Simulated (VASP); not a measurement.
# FeSi2 (P4/mmm) in VASP: a series of runs

The runs below take FeSi2 through single point, with LDA.

Everything below comes from runs of VASP 6.6.1. Logs are shortened: lines on timing, memory, paths and dates and some standing lists are left out, and cuts for length are marked.

**1. The cell of the first run**

It takes space group P4/mmm (No. 123, tetragonal). Conventional cell: a = 2.662 Å, b = 2.662 Å, c = 5.065 Å, α = 90.00°, β = 90.00°, γ = 90.00°. Fe (site symmetry 4/mmm) has 8 Si at 2.33 Å and 4 Fe at 2.66 Å within 3.1 Å. Within 3.1 Å of Si (site symmetry 4mm) lie 6 Si at 2.32 to 2.75 Å and 4 Fe at 2.33 Å.

**2. Single point, LDA**

The input, INCAR:

```
SYSTEM = FeSi2
PREC = Accurate
ENCUT = 520
EDIFF = 1E-6
ISMEAR = -1
SIGMA = 0.15
LREAL = .FALSE.
LASPH = .TRUE.
NELM = 60
ALGO = Normal
ISIF = 2
LWAVE = .FALSE.
LCHARG = .FALSE.
NBANDS = 15
```

The input, KPOINTS:

```
Automatic mesh
0
G
  16 16 8
  0 0 0
```

The input, POSCAR:

```
FeSi2
1.0
    2.6620591417      0.0000000000      0.0000000000
    0.0000000000      2.6620591417      0.0000000000
    0.0000000000      0.0000000000      5.0654379236
Fe Si
1 2
Direct
    0.0000000000      0.0000000000      0.0000000000
    0.5000000000      0.5000000000      0.2710623481
    0.5000000000      0.5000000000      0.7289376519
```

Potentials or basis: VASP PAW LDA potentials, release 64 (Fe, Si).

Launch:

```
> cat potpaw_LDA.64/Fe/POTCAR potpaw_LDA.64/Si/POTCAR > POTCAR
> mpirun -np 1 vasp_std > vasp.out
```

OUTCAR:

```text
SYSTEM = FeSi2
   PREC = Accurate
   ENCUT = 520
   EDIFF = 1E-6
   ISMEAR = -1
   LREAL = .FALSE.
   LASPH = .TRUE.
   NELM = 60
   ISIF = 2

 ion  position               nearest neighbor table
   1  0.000  0.000  0.000-   2 2.33   3 2.33   2 2.33   3 2.33   2 2.33   3 2.33   2 2.33   3 2.33

   2  0.500  0.500  0.271-   3 2.32   1 2.33   1 2.33   1 2.33   1 2.33   3 2.75
   3  0.500  0.500  0.729-   2 2.32   1 2.33   1 2.33   1 2.33   1 2.33   2 2.75

  LATTYP: Found a simple tetragonal cell.
 ALAT       =     2.6620591417
 C/A-ratio  =     1.9028269674

  Lattice vectors:

 A1 = (   2.6620591417,   0.0000000000,   0.0000000000)
 A2 = (   0.0000000000,   2.6620591417,   0.0000000000)
 A3 = (   0.0000000000,   0.0000000000,   5.0654379236)

Analysis of symmetry for initial positions (statically):
=====================================================================
 Subroutine PRICEL returns:
 Original cell was already a primitive cell.

 Routine SETGRP: Setting up the symmetry group for a
 simple tetragonal supercell.

 Subroutine GETGRP returns: Found 16 space group operations
 (whereof 16 operations were pure point group operations)
 out of a pool of 16 trial point group operations.

The static configuration has the point symmetry D_4h.

Analysis of symmetry for dynamics (positions and initial velocities):
=====================================================================
 Subroutine PRICEL returns:
 Original cell was already a primitive cell.

 Routine SETGRP: Setting up the symmetry group for a
 simple tetragonal supercell.

 Subroutine GETGRP returns: Found 16 space group operations
 (whereof 16 operations were pure point group operations)
 out of a pool of 16 trial point group operations.

The dynamic configuration has the point symmetry D_4h.

 Subroutine INISYM returns: Found 16 space group operations
 (whereof 16 operations are pure point group operations),
 and found     1 'primitive' translations

----------------------------------------------------------------------------------------

                                     Primitive cell

  volume of cell :      35.8965

  direct lattice vectors                    reciprocal lattice vectors
     2.662059142  0.000000000  0.000000000     0.375649055  0.000000000  0.000000000
[... 96 lines left out ...]
   POTIM  = 0.5000    time-step for ionic-motion
   TEBEG  =    0.0;   TEEND  =   0.0 temperature during run
   PSTRESS=    0.0 pullay stress
   NELECT =      16.0000    total number of electrons
   NUPDOWN=      -1.0000    fix difference up-down
   EMIN   =  10.00;   EMAX   =-10.00  energy-range for DOS
   EFERMI =   0.00;   METHOD = LEGACY
   ISMEAR =    -1;   SIGMA  =   0.15  broadening in eV -4-tet -1-fermi 0-gaus
   EFERMI_NEDOS =   21; number of points for ismear=-14 and -15
   IALGO  =     38    algorithm
   IMIX   =      4    mixing-type and parameters
     AMIX     =   0.40;   BMIX     =  1.00
     AMIX_MAG =   1.60;   BMIX_MAG =  1.00
  volume/ion in A,a.u.               =      11.97        80.75
  Fermi-wavevector in a.u.,A,eV,Ry     =   1.250539  2.363177 21.277453  1.563849
  Thomas-Fermi vector in A             =   2.384529
   LORBIT       =      0    0 simple, 1 ext, 2 COOP (PROOUT), +10 PAW based schemes
   GGA     = CA    functional components
   LHFCALC =     F    Hartree Fock is set to
   AEXX    =    0.0000 exact exchange contribution
   IVDW    =     0    specifies the selected vdW correction
   LEPSILON=     F    determine dielectric tensor
   LRPA    =     F    only Hartree local field effects (RPA)
 non-spin polarized calculation
  energy-cutoff  :      520.00
  volume of cell :       35.90
 maximum number of plane-waves:      1000
 NGX is ok and might be reduce to    20
   NGX =  9   NGY =  9   NGZ = 19

 number of electron      16.0000005 magnetization

 Free energy of the ion-electron system (eV)
  ---------------------------------------------------
  ext. energy  EPLUGINS =         0.00000000
  ---------------------------------------------------
  free energy    TOTEN  =       -22.90052036 eV

  energy without entropy =      -22.81912447  energy(sigma->0) =      -22.85982241

 E-fermi :  10.2513     XC(G=0): -12.2551

 val. band max:       10.2477456952   @ k =   0.3125   0.2500   0.0000
 cond. band min:      10.2570562063   @ k =   0.5000   0.3750   0.1250
 fundamental gap:      0.0093105111
 Fermi energy:        10.2513060223

 k-point     1 :       0.0000    0.0000    0.0000
  band No.  band energies     occupation
      1      -3.8013      2.00000
      2       1.1061      2.00000
      3       2.2201      2.00000
      4       6.5758      2.00000
      5       8.6156      1.99996
      6       8.7523      1.99991
      7       8.7523      1.99991
      8       9.6747      1.95807
      9      14.9559      0.00000
     10      14.9559      0.00000
     11      17.0348      0.00000
     12      17.5443      0.00000
     13      18.4581      0.00000
     14      18.5597      0.00000
[... 401 lines left out ...]
      2       2.5403      2.00000
      3       3.4850      2.00000
      4       5.7270      2.00000
      5       6.3360      2.00000
      6       7.3081      2.00000
      7       8.3192      1.99999
      8       9.5207      1.98478
      9      10.4128      0.50818
     10      11.9090      0.00003
     11      12.7624      0.00000
     12      15.7134      0.00000
     13      18.7216      0.00000
     14      19.3234      0.00000
     15      21.3133      0.00000

 [... further k-points ...]

------------------------ aborting loop because EDIFF is reached ----------------------------------------

  FORCE on cell =-STRESS in cart. coord.  units (eV):
  Direction    XX          YY          ZZ          XY          YZ          ZX
  --------------------------------------------------------------------------------------
  -------------------------------------------------------------------------------------
  Total        0.1334210      0.1334210      0.1282193      0.0000000      0.0000000      0.0000000
  in kB        5.9550094      5.9550094      5.7228405      0.0000000      0.0000000      0.0000000
  external PRESSURE =       5.8776198 kB  Pullay stress =       0.0000000 kB

 VOLUME and BASIS-vectors are now :
 -----------------------------------------------------------------------------
  energy-cutoff  :      520.00
  volume of cell :       35.90
      direct lattice vectors                 reciprocal lattice vectors
     2.662059142  0.000000000  0.000000000     0.375649055  0.000000000  0.000000000
     0.000000000  2.662059142  0.000000000     0.000000000  0.375649055  0.000000000
     0.000000000  0.000000000  5.065437924     0.000000000  0.000000000  0.197416297

 POSITION                                       TOTAL-FORCE (eV/Angst)
 -----------------------------------------------------------------------------------
      0.00000      0.00000      0.00000         0.000000      0.000000      0.000000
      1.33103      1.33103      1.37305        -0.000000     -0.000000      0.035423
      1.33103      1.33103      3.69239        -0.000000      0.000000     -0.035423
 -----------------------------------------------------------------------------------
    total drift:                                0.000000      0.000000      0.000000

  FREE ENERGIE OF THE ION-ELECTRON SYSTEM (eV)
  ---------------------------------------------------
  free  energy   TOTEN  =       -22.9005203618 eV

  energy  without entropy=      -22.8191244658  energy(sigma->0) =      -22.85982241
```

stdout:

```text
POSCAR found type information on POSCAR FeSi
 POSCAR found :  2 types and       3 ions
 scaLAPACK will be used
 LDA part: xc-table for (Slater(with rela. corr.)+CA(PZ))
 , standard interpolation
 POSCAR, INCAR and KPOINTS ok, starting setup
 FFT: planning ... GRIDC
 FFT: planning ... GRID_SOFT
 FFT: planning ... GRID
 WAVECAR not read
 entering main loop
```

Run time: 57 s. Hardware: 1 thread of Intel Xeon Platinum 8488C (Sapphire Rapids), shared host; peak memory 0.22 GiB.

Results:

```yaml
Free_energy: -22.9005 eV
Pressure: 0.6 GPa
Largest_force: 0.035 eV/Å
Band_gap_on_the_k_mesh: zero (bands 8 and 9 overlap by 0.33 eV)
```

Forces in eV/Å, atoms in the order of the input:
```
Fe   0.000  0.000  0.000
Si   0.000  0.000  0.035
Si   0.000  0.000 -0.035
```

Caveat: the run has no spin polarisation.

**3. Single point, LDA (12.20 Å³/atom)**

This run uses another cell than the first one, of 12.20 Å³/atom.

The input, INCAR:

```
SYSTEM = FeSi2
PREC = Accurate ; ENCUT = 520
EDIFF = 1E-7 ; ISMEAR = -1
SIGMA = 0.15 ; LREAL = .FALSE.
LASPH = .TRUE. ; NELM = 60
ALGO = Normal ; ISIF = 2
LWAVE = .FALSE. ; LCHARG = .FALSE.
NBANDS = 15
```

The input, KPOINTS:

```
regular mesh
0
G
  16 16 8
  0 0 0
```

The input, POSCAR:

```
FeSi2
1.0
    2.6822591089      0.0000000000      0.0000000000
    0.0000000000      2.6822591089      0.0000000000
    0.0000000000      0.0000000000      5.0892186626
Fe Si
1 2
Direct
    0.0000000000      0.0000000000      0.0000000000
    0.5000000000      0.5000000000      0.2703587787
    0.5000000000      0.5000000000      0.7296412213
```

Potentials or basis: VASP PAW LDA potentials, release 64 (Fe, Si).

Launch:

```
> cat potpaw_LDA.64/Fe/POTCAR potpaw_LDA.64/Si/POTCAR > POTCAR
> mpirun -np 1 vasp_std > vasp.out
```

Run time: 78 s. Hardware: 1 thread of Intel Xeon Platinum 8488C (Sapphire Rapids), shared host; peak memory 0.23 GiB.

Results (log left out):

```
Free energy            : -22.8942 eV
Pressure               : -3.3 GPa
Largest force          : 0.032 eV/Å
Band gap on the k mesh : zero (bands 8 and 9 overlap by 0.29 eV)
```

Forces in eV/Å, atoms in the order of the input:
```
Fe   0.000  0.000  0.000
Si   0.000  0.000  0.032
Si   0.000  0.000 -0.032
```

Levels at points of the mesh, in eV from the Fermi level:
| k point | band 6 | band 7 | band 8 | band 9 | band 10 | band 11 |
| --- | --- | --- | --- | --- | --- | --- |
| (0.00, 0.00, 0.00) | -1.47 | -1.47 | -0.59 | 4.57 | 4.57 | 6.74 |
| (0.50, 0.00, 0.00) | -3.14 | -2.06 | -1.05 | 0.18 | 1.57 | 2.42 |
| (0.50, 0.50, 0.00) | -3.20 | -2.18 | 0.19 | 0.52 | 2.69 | 3.11 |
| (0.00, 0.00, 0.50) | -1.52 | -1.52 | -0.59 | 2.65 | 5.71 | 5.71 |
| (0.50, 0.00, 0.50) | -2.39 | -2.05 | -1.07 | 0.64 | 2.47 | 5.02 |
| (0.50, 0.50, 0.50) | -3.22 | -1.72 | 0.19 | 0.50 | 0.50 | 1.30 |

Caveat: the cell stands under tension; the run has no spin polarisation. Spin polarisation is off, so any magnetic state and its effect on volume and gap are missing.
